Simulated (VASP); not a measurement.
# BP in VASP: single point with PBE+D3(BJ)

Aim: the single point of BP with PBE+D3(BJ).

All numbers are computed with VASP 6.6.1; they aren't measurements. Logs are shortened: lines on timing, memory, paths and dates and some standing lists are left out, and cuts for length are marked.

## 1. The cell of the first run

The cell holds a slab with vacuum, 2 atoms: a = 3.260 Å, b = 3.260 Å, c = 22.780 Å, α = 90.00°, β = 90.00°, γ = 120.00°.

## 2. Single point, PBE+D3(BJ)

Contents of INCAR:

```
SYSTEM = BP
  PREC = Accurate
  ENCUT = 420
  EDIFF = 1E-6
  ISMEAR = 0
  SIGMA = 0.04
  LREAL = .FALSE.
  LASPH = .TRUE.
  NELM = 120
  ALGO = Normal
  ISIF = 2
  LWAVE = .FALSE.
  LCHARG = .TRUE.
  LDIPOL = .TRUE.
  IDIPOL = 3
  DIPOL = 0.5 0.5 0.332
  GGA = PE
  IVDW = 12
  LELF = .TRUE.
  LVHAR = .TRUE.
  LVACPOTAV = .TRUE.
  NBANDS = 11
  GGA_COMPAT = .FALSE.
  NELMDL = -8
```

Contents of KPOINTS:

```
Automatic mesh
0
G
  12 12 1
  0 0 0
```

Contents of POSCAR:

```
BP
1.0
    3.2603121599      0.0000000000      0.0000000000
   -1.6301560800      2.8235131548      0.0000000000
    0.0000000000      0.0000000000     22.7800000000
B P
1 1
Direct
    0.3333333333      0.6666666667      0.3314558087
    0.6666666667      0.3333333333      0.3317522768
```

Potentials or basis: VASP PAW PBE potentials, release 64 (B, P).

Started as:

```console
> cat potpaw_PBE.64/B/POTCAR potpaw_PBE.64/P/POTCAR > POTCAR
> mpirun -np 1 vasp_std > vasp.out
```

OUTCAR:

```text
SYSTEM = BP
   PREC = Accurate
   ENCUT = 420
   EDIFF = 1E-6
   ISMEAR = 0
   LREAL = .FALSE.
   LASPH = .TRUE.
   NELM = 120
   ISIF = 2
   GGA = PE
   IVDW = 12
   NELMDL = -8
 IVDW          = 12

 ion  position               nearest neighbor table
   1  0.333  0.667  0.331-   2 1.88   2 1.88   2 1.88
   2  0.667  0.333  0.332-   1 1.88   1 1.88   1 1.88

  LATTYP: Found a hexagonal cell.
 ALAT       =     3.2603121599
 C/A-ratio  =     6.9870610183

  Lattice vectors:

 A1 = (   3.2603121599,   0.0000000000,   0.0000000000)
 A2 = (  -1.6301560800,   2.8235131548,   0.0000000000)
 A3 = (   0.0000000000,   0.0000000000,  22.7800000000)

Analysis of symmetry for initial positions (statically):
=====================================================================
 Subroutine PRICEL returns:
 Original cell was already a primitive cell.

 Routine SETGRP: Setting up the symmetry group for a
 hexagonal supercell.

 Subroutine GETGRP returns: Found  6 space group operations
 (whereof  6 operations were pure point group operations)
 out of a pool of 24 trial point group operations.

The static configuration has the point symmetry C_3v.

Analysis of symmetry for dynamics (positions and initial velocities):
=====================================================================
 Subroutine PRICEL returns:
 Original cell was already a primitive cell.

 Routine SETGRP: Setting up the symmetry group for a
 hexagonal supercell.

 Subroutine GETGRP returns: Found  6 space group operations
 (whereof  6 operations were pure point group operations)
 out of a pool of 24 trial point group operations.

The dynamic configuration has the point symmetry C_3v.

 Subroutine INISYM returns: Found  6 space group operations
 (whereof  6 operations are pure point group operations),
 and found     1 'primitive' translations

----------------------------------------------------------------------------------------

                                     Primitive cell

  volume of cell :     209.7021

  direct lattice vectors                    reciprocal lattice vectors
     3.260312160  0.000000000  0.000000000     0.306719097  0.177084353  0.000000000
    -1.630156080  2.823513155  0.000000000     0.000000000  0.354168706  0.000000000
     0.000000000  0.000000000 22.780000000     0.000000000  0.000000000  0.043898156

  length of vectors
     3.260312160  3.260312160 22.780000000     0.354168706  0.354168706  0.043898156

  position of ions in fractional coordinates (direct lattice)
     0.333333333  0.666666667  0.331455809
     0.666666667  0.333333333  0.331752277

  ion indices of the primitive-cell ions
   primitive index   ion index
                 1           1
                 2           2

----------------------------------------------------------------------------------------

 KPOINTS: Automatic mesh

Automatic generation of k-mesh.
 Grid dimensions read from file:
 generate k-points for:   12   12    1

 Generating k-lattice:

  Cartesian coordinates                     Fractional coordinates (reciprocal lattice)
     0.025559925  0.014757029  0.000000000     0.083333333  0.000000000  0.000000000
     0.000000000  0.029514059  0.000000000     0.000000000  0.083333333  0.000000000
     0.000000000  0.000000000  0.043898156     0.000000000  0.000000000  1.000000000

  Length of vectors
     0.029514059  0.029514059  0.043898156

  Shift w.r.t. Gamma in fractional coordinates (k-lattice)
     0.000000000  0.000000000  0.000000000

 Subroutine IBZKPT returns following result:
 ===========================================

 Found     19 irreducible k-points:

 Following reciprocal coordinates:
            Coordinates               Weight
  0.000000  0.000000  0.000000      1.000000
  0.083333  0.000000  0.000000      6.000000
  0.166667  0.000000  0.000000      6.000000
  0.250000  0.000000  0.000000      6.000000
  0.333333  0.000000  0.000000      6.000000
  0.416667  0.000000  0.000000      6.000000
[... 11 lines left out ...]
  0.333333  0.250000  0.000000     12.000000
  0.333333  0.333333  0.000000      2.000000
   k-points           NKPTS =     19   k-points in BZ     NKDIM =     19   number of bands    NBANDS=     11
   number of dos      NEDOS =    301   number of ions     NIONS =      2
   total plane-waves  NPLWV =  92160
   dimension x,y,z NGX =    24 NGY =   24 NGZ =  160
   dimension x,y,z NGXF=    48 NGYF=   48 NGZF=  320
   ions per type =               1   1
   NGX,Y,Z   is equivalent  to a cutoff of  12.24, 12.24, 11.68 a.u.
   NGXF,Y,Z  is equivalent  to a cutoff of  24.48, 24.48, 23.35 a.u.
 SYSTEM =  BP
   PREC   = accura    normal or accurate (medium, high low for compatibility)
   ISTART =      0    job   : 0-new  1-cont  2-samecut
   ICHARG =      2    charge: 1-file 2-atom 10-const
   ISPIN  =      1    spin polarized calculation?
   LNONCOLLINEAR =      F non collinear calculations
   LSORBIT =      F    spin-orbit coupling
   LASPH  =      T    aspherical Exc in radial PAW
   ENCUT  =  420.0 eV  30.87 Ry    5.56 a.u.   5.45  5.45 38.07*2*pi/ulx,y,z
   NELM   =    120;   NELMIN=  2; NELMDL= -8     # of ELM steps
   EDIFF  = 0.1E-05   stopping-criterion for ELM
   LREAL  =      F    real-space projection
   EDIFFG = 0.1E-04   stopping-criterion for IOM
   NSW    =      0    number of steps for IOM
   IBRION =     -1    ionic relax: 0-MD 1-quasi-New 2-CG
   NFREE  =      0    steps in history (QN), initial steepest desc. (CG)
   ISIF   =      2    stress and relaxation
   ISYM   =      2    0-nonsym 1-usesym 2-fastsym
   POTIM  = 0.5000    time-step for ionic-motion
   TEBEG  =    0.0;   TEEND  =   0.0 temperature during run
   PSTRESS=    0.0 pullay stress
   NELECT =       8.0000    total number of electrons
   NUPDOWN=      -1.0000    fix difference up-down
   EMIN   =  10.00;   EMAX   =-10.00  energy-range for DOS
   EFERMI =   0.00;   METHOD = LEGACY
   ISMEAR =     0;   SIGMA  =   0.04  broadening in eV -4-tet -1-fermi 0-gaus
   EFERMI_NEDOS =   21; number of points for ismear=-14 and -15
   IALGO  =     38    algorithm
   IMIX   =      4    mixing-type and parameters
     AMIX     =   0.40;   BMIX     =  1.00
     AMIX_MAG =   1.60;   BMIX_MAG =  1.00
  volume/ion in A,a.u.               =     104.85       707.57
  Fermi-wavevector in a.u.,A,eV,Ry     =   0.551109  1.041444  4.132372  0.303721
  Thomas-Fermi vector in A             =   1.582969
   LORBIT       =      0    0 simple, 1 ext, 2 COOP (PROOUT), +10 PAW based schemes
   GGA     = PE    functional components
   LHFCALC =     F    Hartree Fock is set to
   AEXX    =    0.0000 exact exchange contribution
   IVDW    =    12    specifies the selected vdW correction
   LEPSILON=     F    determine dielectric tensor
   LRPA    =     F    only Hartree local field effects (RPA)
 non-spin polarized calculation
 Gauss-broadening in eV      SIGMA  =   0.04
  energy-cutoff  :      420.00
  volume of cell :      209.70
 maximum number of plane-waves:      4193
 NGX is ok and might be reduce to    24
   NGX = 11   NGY = 11   NGZ = 77

 number of electron       7.9999999 magnetization

 dipolmoment           0.000000      0.000000     -0.000093 electrons x Angstroem

 Free energy of the ion-electron system (eV)
  ---------------------------------------------------
  ext. energy  EPLUGINS =         0.00000000
  ---------------------------------------------------
  free energy    TOTEN  =       -12.14938451 eV

  energy without entropy =      -12.14938451  energy(sigma->0) =      -12.14938451

 E-fermi :  -3.6191     XC(G=0):  -1.8730

 val. band max:       -3.8153148025   @ k =   0.3333   0.3333   0.0000
 cond. band min:      -2.8655895472   @ k =   0.3333   0.3333   0.0000
 fundamental gap:      0.9497252553
 Fermi energy:        -3.6191418885

 k-point     1 :       0.0000    0.0000    0.0000
  band No.  band energies     occupation
      1     -17.2512      2.00000
      2      -7.7594      2.00000
      3      -5.4723      2.00000
      4      -5.4723      2.00000
      5       0.0398      0.00000
      6       0.7403      0.00000
      7       0.7403      0.00000
      8       1.1567      0.00000
      9       1.2747      0.00000
     10       1.4907      0.00000
     11       2.1661      0.00000

 k-point     2 :       0.0833    0.0000    0.0000
  band No.  band energies     occupation
      1     -17.1493      2.00000
      2      -7.6490      2.00000
      3      -6.0082      2.00000
      4      -5.6674      2.00000
      5       0.1452      0.00000
      6       0.5364      0.00000
      7       1.1544      0.00000
      8       1.2848      0.00000
      9       1.5820      0.00000
     10       1.8800      0.00000
     11       2.2949      0.00000

 k-point     3 :       0.1667    0.0000    0.0000
  band No.  band energies     occupation
      1     -16.8465      2.00000
      2      -7.3206      2.00000
      3      -7.2544      2.00000
      4      -6.1198      2.00000
      5       0.0310      0.00000
      6       0.6056      0.00000
      7       1.6660      0.00000
      8       1.9841      0.00000
      9       2.2586      0.00000
     10       2.6430      0.00000
     11       2.7532      0.00000

 k-point     4 :       0.2500    0.0000    0.0000
  band No.  band energies     occupation
      1     -16.3539      2.00000
      2      -8.7295      2.00000
      3      -6.7847      2.00000
      4      -6.6167      2.00000
      5      -0.4024      0.00000
      6       1.1628      0.00000
      7       1.2180      0.00000
      8       2.3165      0.00000
      9       2.6382      0.00000
     10       3.3290      0.00000
     11       3.5558      0.00000

 k-point     5 :       0.3333    0.0000    0.0000
  band No.  band energies     occupation
      1     -15.7021      2.00000
      2     -10.1731      2.00000
      3      -7.0278      2.00000
      4      -6.0695      2.00000
      5      -0.7742      0.00000
      6      -0.3438      0.00000
      7       2.0649      0.00000
      8       3.2004      0.00000
      9       3.5514      0.00000
     10       4.2237      0.00000
     11       4.4479      0.00000
[... 141 lines left out ...]
 k-point    16 :       0.4167    0.1667    0.0000
  band No.  band energies     occupation
      1     -14.3583      2.00000
      2     -11.7749      2.00000
      3      -8.6822      2.00000
      4      -4.4804      2.00000
      5      -2.3936      0.00000
      6       0.8517      0.00000
      7       3.7219      0.00000
      8       4.1867      0.00000
      9       5.2321      0.00000
     10       6.1607      0.00000
     11       6.4784      0.00000

 k-point    17 :       0.2500    0.2500    0.0000
  band No.  band energies     occupation
      1     -14.7799      2.00000
      2     -10.9164      2.00000
      3      -9.0277      2.00000
      4      -5.0101      2.00000
      5      -1.5909      0.00000
      6       2.1821      0.00000
      7       3.2281      0.00000
      8       3.3857      0.00000
      9       3.8247      0.00000
     10       4.8594      0.00000
     11       4.9942      0.00000

 k-point    18 :       0.3333    0.2500    0.0000
  band No.  band energies     occupation
      1     -14.2226      2.00000
      2     -11.5284      2.00000
      3      -9.4693      2.00000
      4      -4.2676      2.00000
      5      -2.4442      0.00000
      6       2.4637      0.00000
      7       2.9604      0.00000
      8       4.1314      0.00000
      9       5.0916      0.00000
     10       6.0511      0.00000
     11       6.2813      0.00000

 k-point    19 :       0.3333    0.3333    0.0000
  band No.  band energies     occupation
      1     -13.9869      2.00000
      2     -11.6077      2.00000
      3      -9.8625      2.00000
      4      -3.8153      2.00000
      5      -2.8656      0.00000
      6       2.6245      0.00000
      7       3.3039      0.00000
      8       4.5667      0.00000
      9       5.4503      0.00000
     10       6.6160      0.00000
     11       6.6691      0.00000

------------------------ aborting loop because EDIFF is reached ----------------------------------------

 Edisp (eV)   -0.24838

 E8    (eV) :    -0.0978

  FORCE on cell =-STRESS in cart. coord.  units (eV):
  Direction    XX          YY          ZZ          XY          YZ          ZX
  --------------------------------------------------------------------------------------
  -------------------------------------------------------------------------------------
  Total      -1.72203    -1.72203    -0.00469     0.00000    -0.00000     0.00000
  in kB     -13.15678   -13.15678    -0.03582     0.00000    -0.00000     0.00000
  external pressure =       -8.78 kB  Pullay stress =        0.00 kB

 VOLUME and BASIS-vectors are now :
 -----------------------------------------------------------------------------
  energy-cutoff  :      420.00
  volume of cell :      209.70
      direct lattice vectors                 reciprocal lattice vectors
     3.260312160  0.000000000  0.000000000     0.306719097  0.177084353  0.000000000
    -1.630156080  2.823513155  0.000000000     0.000000000  0.354168706  0.000000000
     0.000000000  0.000000000 22.780000000     0.000000000  0.000000000  0.043898156

 POSITION                                       TOTAL-FORCE (eV/Angst)
 -----------------------------------------------------------------------------------
     -0.00000      1.88234      7.55056         0.000000      0.000000      0.019118
      1.63016      0.94117      7.55732        -0.000000     -0.000000     -0.019118
 -----------------------------------------------------------------------------------
    total drift:                                0.000000      0.000000      0.000122

  FREE ENERGIE OF THE ION-ELECTRON SYSTEM (eV)
  ---------------------------------------------------
  free  energy   TOTEN  =       -12.3977613932 eV

  energy  without entropy=      -12.3977613932  energy(sigma->0) =      -12.39776139

 vacuum level on the upper side and lower side of the slab         1.384         1.386
```

It took 34 s on 1 thread of Intel Xeon 8481C, shared host; peak memory 0.29 GiB.

Results:

```
Free energy                : -12.3978 eV
Largest force              : 0.019 eV/Å
Band gap on the k mesh     : 0.95 eV
Dispersion energy per atom : -0.124 eV
```

Forces in eV/Å, atoms in the order of the input:
```
B    0.000  0.000  0.019
P    0.000  0.000 -0.019
```
